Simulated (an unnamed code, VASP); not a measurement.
# Cr: VASP beside the unnamed code

```
CELL_PARAMETERS angstrom
-1.41496 1.41496 1.41496
1.41496 -1.41496 1.41496
1.41496 1.41496 -1.41496
ATOMIC_POSITIONS crystal
Cr 0.00000 0.00000 0.00000
```

Alike in both runs: task single point; functional r2SCAN; k mesh 15 × 15 × 15; occupations fermi-dirac, width 0.6 eV; no spin polarisation.

|  | VASP | unnamed code |
| --- | --- | --- |
| version | VASP 6.6.1 | unnamed code |
| potentials or method | VASP PAW PBE potentials, release 64 (Cr_sv) | plane waves (500 eV) with PAW, scalar-relativistic |
| plane-wave cutoff (eV) | 770 | 500 |
| valence electrons in the cell | 14 | 14 |

The unnamed code gave:

| Item | Value |
| --- | --- |
| pressure (GPa) | 12.0 |

Q: What did VASP give for the same quantities?

A: Pressure (GPa): 11.1.

VASP's potentials were made for PBE, not for r2SCAN.

Time and hardware:

|  | VASP | unnamed code |
| --- | --- | --- |
| wall time | not given | 1.5 s |
| run on | 1 core | 2 threads |
| processor | Intel Xeon Platinum 8259CL (Skylake/Cascade Lake) | Arm Neoverse V1 |
| launch command | `mpirun -np 1 vasp_std > vasp.out` | `dft run input.yaml --threads 2 --pin off --max-ram 5120MiB --backend cpu --events-out ev --progress --plain --runs-dir out` |

Each time is that of a single run on a host shared with other jobs, which can slow it. A run may also have computed things that aren't shown. The unnamed code was a development build. These times show the scale of the cost.
